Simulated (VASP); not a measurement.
Li (a cell with a defect), 17 atoms in the cell. The cell holds a defect, 17 atoms: a = 6.980 Å, b = 6.980 Å, c = 6.980 Å, α = 90.00°, β = 90.00°, γ = 90.00°. 

```yaml
Program: VASP 6.6.1
Task: single point
Functional: PBE
Dispersion: D3(BJ)
Potentials_or_basis: VASP PAW PBE potentials, release 64 (Li_sv)
Cutoff: 520 eV
k_mesh: 3 × 3 × 3
Occupations: gaussian, width 0.05 eV
Spin: no spin polarisation
Dipole_correction: no
Further_INCAR_settings: LREAL = Auto; ALGO = Normal; EDIFF = 1e-07; NBANDS = 40
```

Potentials or basis: VASP PAW PBE potentials, release 64 (Li_sv).

Command:

```sh
$ cat potpaw_PBE.64/Li_sv/POTCAR > POTCAR
$ mpirun -np 1 vasp_std > vasp.out
```

Hardware: 1 thread of AMD EPYC 7571 (shared host).

Task: How long does it take, and how much memory?

Result: Run time: 13 min on 1 thread of AMD EPYC 7571, with other jobs on the host, peak memory 0.37 GiB. Counts: scf iterations 16, k points 14.
